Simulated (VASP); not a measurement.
# Ga (I4/mmm) in VASP: further runs, part 2 of 3

VASP 6.6.1. The steps go on from the part before.

### Step 3. Electric field gradients, LDA (zz strain of +1 %)

The input, INCAR:

```
SYSTEM = Ga
PREC = Accurate
ENCUT = 520
EDIFF = 1E-8
ISMEAR = -1
SIGMA = 0.05
LREAL = .False.
LASPH = .True.
NELM = 60
ALGO = Normal
ISIF = 2
LWAVE = .False.
LCHARG = .False.
LEFG = .True.
ISYM = 0
NBANDS = 12
```

The input, KPOINTS:

```
Automatic mesh
0
Gamma
  14 14 16
  0 0 0
```

The input, POSCAR:

```
Ga
1.0
   -1.4040000000      1.4040000000      2.2512900000
    1.4040000000     -1.4040000000      2.2512900000
    1.4040000000      1.4040000000     -2.2512900000
Ga
1
Direct
    0.0000000000      0.0000000000      0.0000000000
```

Potentials or basis: VASP PAW LDA potentials, release 64 (Ga_d).

Started as:

```sh
> cat potpaw_LDA.64/Ga_d/POTCAR > POTCAR
> mpirun -np 1 vasp_std > vasp.out
```

OUTCAR:

```text
SYSTEM = Ga
   PREC = Accurate
   ENCUT = 520
   EDIFF = 1E-8
   ISMEAR = -1
   LREAL = .False.
   LASPH = .True.
   NELM = 60
   ISIF = 2
   ISYM = 0

 ion  position               nearest neighbor table
   1  0.000  0.000  0.000-

IMPORTANT INFORMATION: All symmetrisations will be switched off!
NOSYMM: (Re-)initialisation of all symmetry stuff for point group C_1.

----------------------------------------------------------------------------------------

                                     Primitive cell

  volume of cell :      17.7511

  direct lattice vectors                    reciprocal lattice vectors
    -1.404000000  1.404000000  2.251290000     0.000000000  0.356125356  0.222094888
     1.404000000 -1.404000000  2.251290000     0.356125356  0.000000000  0.222094888
     1.404000000  1.404000000 -2.251290000     0.356125356  0.356125356  0.000000000

  length of vectors
     3.001789244  3.001789244  3.001789244     0.419703953  0.419703953  0.503637309

  position of ions in fractional coordinates (direct lattice)
     0.000000000  0.000000000  0.000000000

  ion indices of the primitive-cell ions
   primitive index   ion index
                 1           1

----------------------------------------------------------------------------------------

 KPOINTS: Automatic mesh

Automatic generation of k-mesh.
 Grid dimensions read from file:
 generate k-points for:   14   14   16

 Generating k-lattice:

  Cartesian coordinates                     Fractional coordinates (reciprocal lattice)
     0.000000000  0.025437525  0.015863921     0.071428571  0.000000000 -0.000000000
     0.025437525  0.000000000  0.015863921     0.000000000  0.071428571 -0.000000000
     0.022257835  0.022257835  0.000000000     0.000000000  0.000000000  0.062500000

  Length of vectors
     0.029978854  0.029978854  0.031477332

  Shift w.r.t. Gamma in fractional coordinates (k-lattice)
     0.000000000  0.000000000  0.000000000

 -----------------------------------------------------------------------------
|                                                                             |
|           W    W    AA    RRRRR   N    N  II  N    N   GGGG   !!!           |
|           W    W   A  A   R    R  NN   N  II  NN   N  G    G  !!!           |
|           W    W  A    A  R    R  N N  N  II  N N  N  G       !!!           |
|           W WW W  AAAAAA  RRRRR   N  N N  II  N  N N  G  GGG   !            |
|           WW  WW  A    A  R   R   N   NN  II  N   NN  G    G                |
|           W    W  A    A  R    R  N    N  II  N    N   GGGG   !!!           |
|                                                                             |
|     Your reciprocal lattice and k-lattice belong to different lattice       |
|     classes:                                                                |
|                                                                             |
|        The reciprocal lattice is body-centered tetragonal,                  |
|        whereas your k-lattice is base-centered monoclinic.                  |
|                                                                             |
|     Results are often still useful ...                                      |
|                                                                             |
 -----------------------------------------------------------------------------

 WARNING: IBZKPT: internal override: KBLOWUP is changed to .FALSE.
[... 75 lines left out ...]
  Thomas-Fermi vector in A             =   2.590265
   LORBIT       =      0    0 simple, 1 ext, 2 COOP (PROOUT), +10 PAW based schemes
   GGA     = CA    functional components
   LHFCALC =     F    Hartree Fock is set to
   AEXX    =    0.0000 exact exchange contribution
   IVDW    =     0    specifies the selected vdW correction
   LEPSILON=     F    determine dielectric tensor
   LRPA    =     F    only Hartree local field effects (RPA)
 non-spin polarized calculation
  energy-cutoff  :      520.00
  volume of cell :       17.75
 maximum number of plane-waves:       492
   NGX = 11   NGY = 11   NGZ = 11

 number of electron      12.9999994 magnetization

 Free energy of the ion-electron system (eV)
  ---------------------------------------------------
  ext. energy  EPLUGINS =         0.00000000
  ---------------------------------------------------
  free energy    TOTEN  =        -3.56037058 eV

  energy without entropy =       -3.55759639  energy(sigma->0) =       -3.55898348

 E-fermi :   5.8748     XC(G=0): -11.6416

 val. band max:        5.8680597372   @ k =  -0.4286   0.0714   0.0625
 cond. band min:       5.8894609815   @ k =  -0.2857   0.1429   0.3125
 fundamental gap:      0.0214012443
 Fermi energy:         5.8748062706

 k-point     1 :       0.0000    0.0000    0.0000
  band No.  band energies     occupation
      1      -9.2621      2.00000
      2      -9.1196      2.00000
      3      -9.1194      2.00000
      4      -9.1082      2.00000
      5      -8.9597      2.00000
      6      -5.6411      2.00000
      7      18.6025      0.00000
      8      18.6459      0.00000
      9      18.6463      0.00000
     10      22.2906      0.00000
     11      22.4303      0.00000
     12      22.9970      0.00000
[... 331 lines left out ...]
 k-point    24 :       0.0714    0.1429    0.0000
  band No.  band energies     occupation
      1      -9.2343      2.00000
      2      -9.1360      2.00000
      3      -9.1020      2.00000
      4      -9.0740      2.00000
      5      -8.9723      2.00000
      6      -4.7916      2.00000
      7      13.3814      0.00000
      8      15.7144      0.00000
      9      17.6793      0.00000
     10      20.9857      0.00000
     11      21.7415      0.00000
     12      23.9490      0.00000

 [... further k-points ...]

------------------------ aborting loop because EDIFF is reached ----------------------------------------

  FORCE on cell =-STRESS in cart. coord.  units (eV):
  Direction    XX          YY          ZZ          XY          YZ          ZX
  --------------------------------------------------------------------------------------
  -------------------------------------------------------------------------------------
  Total       -0.2184970     -0.2184968     -0.2617214     -0.0137220      0.0082319      0.0082320
  in kB      -19.7210684    -19.7210511    -23.6224085     -1.2385186      0.7429906      0.7430017
  external PRESSURE =     -21.0215094 kB  Pullay stress =       0.0000000 kB

 VOLUME and BASIS-vectors are now :
 -----------------------------------------------------------------------------
  energy-cutoff  :      520.00
  volume of cell :       17.75
      direct lattice vectors                 reciprocal lattice vectors
    -1.404000000  1.404000000  2.251290000     0.000000000  0.356125356  0.222094888
     1.404000000 -1.404000000  2.251290000     0.356125356  0.000000000  0.222094888
     1.404000000  1.404000000 -2.251290000     0.356125356  0.356125356  0.000000000

 POSITION                                       TOTAL-FORCE (eV/Angst)
 -----------------------------------------------------------------------------------
      0.00000      0.00000      0.00000         0.000000     -0.000000     -0.000000
 -----------------------------------------------------------------------------------
    total drift:                                0.000000     -0.000000     -0.000000

  FREE ENERGIE OF THE ION-ELECTRON SYSTEM (eV)
  ---------------------------------------------------
  free  energy   TOTEN  =        -3.5603705781 eV

  energy  without entropy=       -3.5575963886  energy(sigma->0) =       -3.55898348

 Electric field gradients (V/A^2)
---------------------------------------------------------------------
 ion       V_xx      V_yy      V_zz      V_xy      V_xz      V_yz
---------------------------------------------------------------------
   1     -11.170   -11.170    22.341     0.540     0.171     0.171
---------------------------------------------------------------------

 Electric field gradients after diagonalization (V/A^2)
 (convention: |V_zz| > |V_xx| > |V_yy|)
----------------------------------------------------------------------
 ion       V_xx      V_yy      V_zz     asymmetry (V_yy - V_xx)/ V_zz
----------------------------------------------------------------------
   1     -11.711   -10.632    22.343       0.048
----------------------------------------------------------------------

           NMR quadrupolar parameters

 Cq : quadrupolar parameter    Cq=e*Q*V_zz/h
 eta: asymmetry parameters     (V_yy - V_xx)/ V_zz
 Q  : nuclear electric quadrupole moment in mb (millibarn)
----------------------------------------------------------------------
 ion       Cq(MHz)       eta       Q (mb)
----------------------------------------------------------------------
   1       0.054       0.048       1.000
----------------------------------------------------------------------
```

OSZICAR:

```text
N       E                     dE             d eps       ncg     rms          rms(c)
DAV:   1     0.434068238627E+02    0.43407E+02   -0.66784E+03 41040   0.190E+03
DAV:   2    -0.144631608784E+01   -0.44853E+02   -0.43081E+02 39884   0.265E+02
DAV:   3    -0.358235611089E+01   -0.21360E+01   -0.21307E+01 43064   0.460E+01
DAV:   4    -0.359960927771E+01   -0.17253E-01   -0.17251E-01 42984   0.442E+00
DAV:   5    -0.359978806804E+01   -0.17879E-03   -0.17879E-03 44596   0.432E-01    0.911E-01
DAV:   6    -0.356870311689E+01    0.31085E-01   -0.45603E-02 47116   0.439E+00    0.435E-01
DAV:   7    -0.356123938408E+01    0.74637E-02   -0.75767E-03 48108   0.141E+00    0.120E-01
DAV:   8    -0.356037136322E+01    0.86802E-03   -0.81845E-04 47568   0.504E-01    0.862E-03
DAV:   9    -0.356037054179E+01    0.82143E-06   -0.63018E-06 46596   0.397E-02    0.284E-03
DAV:  10    -0.356037058395E+01   -0.42154E-07   -0.14154E-07 43828   0.523E-03    0.242E-04
DAV:  11    -0.356037057810E+01    0.58453E-08   -0.56363E-09 31780   0.124E-03
   1 F= -.35603706E+01 E0= -.35589835E+01  d E =-.277419E-02
```

It took 2.2 min on 1 thread of Intel Xeon Platinum 8559C (Emerald Rapids), shared host; peak memory 0.41 GiB.

Results:

```yaml
Free_energy: -3.5604 eV
Pressure: -2.1 GPa
Band_gap_on_the_k_mesh: zero (an odd number of electrons rules out a gap without spin polarisation)
Largest_electric_field_gradient_by_atom: Ga +22.3 V/Å²
```

Stress tensor (GPa, compression positive):
```
-1.97 -0.12  0.07
-0.12 -1.97  0.07
 0.07  0.07 -2.36
```

Levels at points of the mesh, in eV from the Fermi level:
| k point | band 4 | band 5 | band 6 | band 7 | band 8 | band 9 |
| --- | --- | --- | --- | --- | --- | --- |
| (0.00, 0.00, 0.00) | -14.98 | -14.83 | -11.52 | 12.73 | 12.77 | 12.77 |
| (0.50, 0.00, 0.00) | -14.81 | -14.76 | -5.00 | -4.20 | 8.43 | 11.82 |
| (0.00, 0.50, 0.00) | -14.81 | -14.76 | -5.00 | -4.20 | 8.43 | 11.82 |
| (0.50, 0.50, 0.00) | -14.80 | -14.69 | -2.16 | -1.35 | 4.00 | 5.00 |
| (0.00, 0.00, 0.50) | -14.80 | -14.69 | -2.16 | -1.35 | 4.00 | 5.00 |
| (0.50, 0.00, 0.50) | -14.81 | -14.76 | -5.00 | -4.19 | 8.43 | 11.82 |
| (0.00, 0.50, 0.50) | -14.81 | -14.76 | -5.00 | -4.19 | 8.43 | 11.82 |
| (0.50, 0.50, 0.50) | -14.77 | -14.77 | -4.02 | -3.67 | 6.59 | 6.59 |

Electric field gradients, principal values (V/Å²):
| atom | least | middle | greatest (by size) |
| --- | --- | --- | --- |
| 1 Ga | -10.632 | -11.711 | 22.343 |

Caveat: the cell differs from its parent crystal (zz strain of +1 %); without QUAD_EFG the Cq values of the log hold for a quadrupole moment of 1 mb, not for the nuclei.

(Part 2 of 3 ends here.)

The gap in the log of VASP goes by the Fermi energy; the results here count the filled bands.